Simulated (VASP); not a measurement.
Write the native input for VASP 6.6.1 that does the following.

| Property | Result |
| --- | --- |
| Task | single point |
| Functional | PBEsol |
| Potentials or basis | VASP PAW PBE potentials, release 64 (Re, P) |
| Cutoff | 520 eV |
| k mesh | 12 × 12 × 12 |
| Occupations | gaussian, width 0.05 eV |
| Spin | no spin polarisation |
| Dipole correction | no |
| Further INCAR settings | ALGO = Normal; EDIFF = 1e-06; NBANDS = 13 |

The structure of ReP lies in POSCAR:

```
ReP
1.0
    0.0000000000      2.4502182496      2.4502182496
    2.4502182496      0.0000000000      2.4502182496
    2.4502182496      2.4502182496      0.0000000000
Re P
1 1
Direct
    0.5000000000      0.5000000000      0.5000000000
    0.0000000000      0.0000000000      0.0000000000
```

These files were run (other wordings do the same):

INCAR

```
PREC     = Accurate       # precision mode
ENCUT    = 520            # plane-wave cutoff, eV
EDIFF    = 1E-6           # SCF threshold, eV
ISMEAR   = 0              # smearing method
SIGMA    = 0.05           # smearing width, eV
LREAL    = False          # projectors in reciprocal space
LASPH    = True           # aspherical terms in the spheres
NELM     = 60             # most SCF steps
ALGO     = Normal         # electronic algorithm
ISIF     = 2              # what is computed and relaxed
LWAVE    = False          # write WAVECAR
LCHARG   = False          # write CHGCAR
GGA      = PS             # functional
NBANDS   = 13             # bands
```

KPOINTS

```
Automatic mesh
0
Gamma
  12 12 12
```

Potentials or basis: VASP PAW PBE potentials, release 64 (Re, P).

The run is started by

```sh
$ cat potpaw_PBE.64/Re/POTCAR potpaw_PBE.64/P/POTCAR > POTCAR
$ mpirun -np 1 vasp_std > vasp.out
```

Results of the run:

* Pressure: -3.2 GPa
* Band gap on the k mesh: zero (bands 6 and 7 overlap by 0.79 eV)

Caveat: the cell stands under tension; the PAW data sets were made with another functional, which shifts forces and pressure a little; spin-orbit coupling is left out, which moves the levels of the heavy elements.

Wall time 30 s on 1 thread of Intel Xeon 8481C, with other jobs on the host, peak memory 0.17 GiB.
